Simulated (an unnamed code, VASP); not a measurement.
# CsRe3: VASP beside the unnamed code

```
Cs Re
1.0
     0.00000    3.28461    3.28461
     3.28461    0.00000    3.28461
     3.28461    3.28461    0.00000
Cs Re
1 3
Cartesian
  0.0000 0.0000 0.0000
  3.2846 3.2846 3.2846
  1.6423 1.6423 1.6423
  4.9269 4.9269 4.9269
```

Alike in both runs: task relaxation of cell and atoms; functional PBE; k mesh 12 × 12 × 12; occupations gaussian, width 0.1 eV; no spin polarisation.

|  | VASP | unnamed code |
| --- | --- | --- |
| version | VASP 6.6.1 | unnamed code |
| potentials or method | VASP PAW PBE potentials, release 64 (Cs_sv, Re) | scalar-relativistic, plane waves, PAW |
| plane-wave cutoff (eV) | 600 | 420 |
| valence electrons in the cell | 30 | 54 |

The unnamed code gave:

```
gap on the k mesh at the Fermi level, each at its own relaxed structure (eV)  : none
relaxed volume (Å³/atom)                                                      : 17.72
relaxed length of the cell vector where the two differ most in proportion (Å) : 4.645
```

What did VASP give for the same quantities?

gap on the k mesh at the Fermi level, each at its own relaxed structure (eV): none; relaxed volume (Å³/atom): 17.95; relaxed length of the cell vector where the two differ most in proportion (Å): 4.665.

A gap of «none» marks a metal or a gap that the smearing closes. VASP's potentials hold 30 valence electrons a cell and the unnamed code's 54, so a difference there can come from the potentials and not from the codes.

Spin-orbit coupling is off throughout.

Run times:

|  | VASP | unnamed code |
| --- | --- | --- |
| wall time | not given | 11 s |
| run on | 1 core | 1 thread |
| processor | Intel Xeon 8259CL | Intel Xeon 6975P-C (Granite Rapids) |
| launch command | `mpirun -np 1 vasp_std > vasp.out` | `dft run input.yaml --threads 1 --pin off --max-ram 2560MiB --backend cpu --events-out ev --progress --plain --runs-dir out` |

Each run was timed once on a shared host, so it is rough. The unnamed code's time covers its whole relaxation, of 2 steps. The unnamed code was a development build. These times show the scale of the cost.
